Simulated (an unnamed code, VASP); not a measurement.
Hf in VASP and in the unnamed code

```
Hf
1.0
     3.11802    0.00000    0.00000
    -1.55901    2.70028    0.00000
     0.00000    0.00000    4.94674
Hf
2
Direct
  0.33333 0.66667 0.25000
  0.66667 0.33333 0.75000
```

Alike in both runs: functional LDA; k mesh 12 × 12 × 8; occupations gaussian, width 0.1 eV; no spin polarisation.

The unnamed code relaxed the structure, and its values are those at the end. VASP's run is a single point on that final structure, the one shown.

|  | VASP | unnamed code |
| --- | --- | --- |
| version | VASP 6.6.1 | unnamed code |
| potentials or method | VASP PAW LDA potentials, release 64 (Hf_pv), cutoff 520 eV | scalar-relativistic, plane waves, PAW |
| valence electrons in the cell | 20 | 52 |

VASP gave:

| Quantity | Value |
| --- | --- |
| gap on the k mesh at the Fermi level (eV) | none |
| pressure (GPa) | 0.1 |

Q: Which values does the unnamed code return?

A: gap on the k mesh at the Fermi level (eV): none; pressure (GPa): 0.0.

LDA's correlation is that of Perdew and Zunger in VASP and of Perdew and Wang (1992) in the unnamed code. A gap of «none» marks a metal or a gap that the smearing closes. VASP's potentials hold 20 valence electrons a cell and the unnamed code's 52, so a difference there can come from the potentials and not from the codes.

Spin-orbit coupling is off throughout.

Run times:

|  | VASP | unnamed code |
| --- | --- | --- |
| wall time | not given | 25 s |
| run on | 1 core | 4 threads |
| processor | AMD EPYC 9R45 (Zen 5) | Intel Xeon Platinum 8259CL (Skylake/Cascade Lake) |
| launch command | `mpirun -np 1 vasp_std > vasp.out` | `dft run input.yaml --threads 4 --pin off --max-ram 10240MiB --backend cpu --events-out ev --progress --plain --runs-dir out` |

Each run was timed once on a host shared with other jobs, which can slow it. The unnamed code's time covers its whole relaxation, of 6 steps. The unnamed code was a development build. These times show the scale of the cost.
